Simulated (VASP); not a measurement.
Write the native input for VASP 6.6.1 that does the following.

```yaml
Task: single point
Functional: PBE
Potentials_or_basis: VASP PAW PBE potentials, release 64 (Zn, O)
Cutoff: 600 eV
k_mesh: 4 × 4 × 4
Occupations: gaussian, width 0.1 eV
Spin: collinear spin, ferromagnetic start
Starting_moments: "[0.0, 0.0, 0.0, 0.0, 0.0, 0.0, 1.0, 1.0] μB"
Dipole_correction: no
Further_INCAR_settings: ALGO = Normal; EDIFF = 1e-06; NBANDS = 56
```

The structure of Zn3O lies in POSCAR:

```
Zn3O
1.0
    4.6899083521      0.0000000000      0.0000000000
    0.0000000000      4.6899083521      0.0000000000
    0.0000000000      0.0000000000      4.6899083521
Zn O
6 2
Direct
    0.0000000000      0.5000000000      0.2500000000
    0.0000000000      0.5000000000      0.7500000000
    0.2500000000      0.0000000000      0.5000000000
    0.7500000000      0.0000000000      0.5000000000
    0.5000000000      0.7500000000      0.0000000000
    0.5000000000      0.2500000000      0.0000000000
    0.0000000000      0.0000000000      0.0000000000
    0.5000000000      0.5000000000      0.5000000000
```

One way to write it, as run:

INCAR

```
SYSTEM = Zn3O
  ALGO = Normal
  EDIFF = 1E-6
  ENCUT = 600
  GGA = PE
  GGA_COMPAT = .FALSE.
  ISIF = 2
  ISMEAR = 0
  ISPIN = 2
  LASPH = .TRUE.
  LCHARG = .TRUE.
  LELF = .TRUE.
  LORBIT = 11
  LREAL = .FALSE.
  LVHAR = .TRUE.
  LWAVE = .FALSE.
  MAGMOM = 0 0 0 0 0 0 1 1
  NBANDS = 56
  NELM = 200
  PREC = Accurate
  SIGMA = 0.1
```

KPOINTS

```
k-points
0
G
  4 4 4
  0 0 0
```

Potentials or basis: VASP PAW PBE potentials, release 64 (Zn, O).

Run with:

```console
$ cat potpaw_PBE.64/Zn/POTCAR potpaw_PBE.64/O/POTCAR > POTCAR
$ mpirun -np 1 vasp_std > vasp.out
```

Results of the run:

```
Pressure                                              : 6.1 GPa
Band gap on the k mesh                                : zero (filled and empty bands overlap)
Net moment                                            : 0.00 μB per cell
Valence electrons inside the program's atomic spheres : Zn 10.76; O 4.81
```

Caveat: the cell stands under pressure.

Run time: 2.5 min on 1 thread of Oxide Virtual Turin-like Processor, on a shared host, peak memory 0.3 GiB.
